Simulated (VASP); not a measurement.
Write the native input for VASP 6.6.1 that does the following.

```yaml
Task: relaxation of cell and atoms
Functional: BLYP
Dispersion: D3(BJ)
Potentials_or_basis: VASP PAW PBE potentials, release 64 (Pt)
Cutoff: 500 eV
k_mesh: 12 × 12 × 6
Occupations: fermi-dirac, width 0.15 eV
Spin: no spin polarisation
Dipole_correction: no
Further_INCAR_settings: ALGO = Normal; EDIFF = 1e-07; IBRION = 2; EDIFFG = -0.01; NSW = 80; ISIF = 3
```

The structure of Pt lies in POSCAR:

```
Pt
1.0
    2.7606660000      0.0000000000      0.0000000000
   -1.3803330000      2.3908070000      0.0000000000
    0.0000000000      0.0000000000      4.7921340000
Pt
2
Direct
    0.6666666667      0.3333333333      0.7500000000
    0.3333333333      0.6666666667      0.2500000000
```

This isn't the form of Pt at room conditions, which is fcc.

One way to write it, as run:

INCAR

```
SYSTEM = Pt
AGGAC = 1.0
AGGAX = 1.0
ALDAC = 0.0
ALDAX = 1.0
ALGO = Normal
EDIFF = 1E-7
EDIFFG = -0.01
ENCUT = 500
GGA = B5
GGA_COMPAT = .False.
IBRION = 2
ISIF = 3
ISMEAR = -1
IVDW = 12
LASPH = .True.
LCHARG = .False.
LREAL = .False.
LWAVE = .False.
NELM = 120
NELMIN = 4
NSW = 80
PREC = Accurate
SIGMA = 0.15
VDW_A1 = 0.4298
VDW_A2 = 4.2359
VDW_S6 = 1.0
VDW_S8 = 2.6996
```

KPOINTS

```
k-points
0
Gamma
  12 12 6
  0 0 0
```

Potentials or basis: VASP PAW PBE potentials, release 64 (Pt).

Launch:

```console
$ cat potpaw_PBE.64/Pt/POTCAR > POTCAR
$ mpirun -np 1 vasp_std > vasp.out
```

Results of the run:

* Relaxed volume: 15.59 Å³/atom
* Relaxed cell: a = 2.762 Å, b = 2.762 Å, c = 4.719 Å, α = 90.00°, β = 90.00°, γ = 120.00°
* Space group after relaxing (to 0.1 Å): P6_3/mmc (No. 194)
* Energy gained by relaxing: 3.5 meV/atom
* Ionic steps: 5
* Pressure after relaxing: 0.0 GPa
* Band gap on the k mesh: zero (bands 10 and 11 overlap by 1.32 eV)
* Dispersion energy per atom: -1.753 eV

Caveat: the dispersion term is far too large for a dense solid, which distorts pressure and volume; the PAW data sets were made with another functional, which shifts forces and pressure a little; spin-orbit coupling is left out, which moves the levels of the heavy elements.

Run time: 90 s on 1 thread of Intel Xeon 8481C (shared host), peak memory 0.17 GiB.
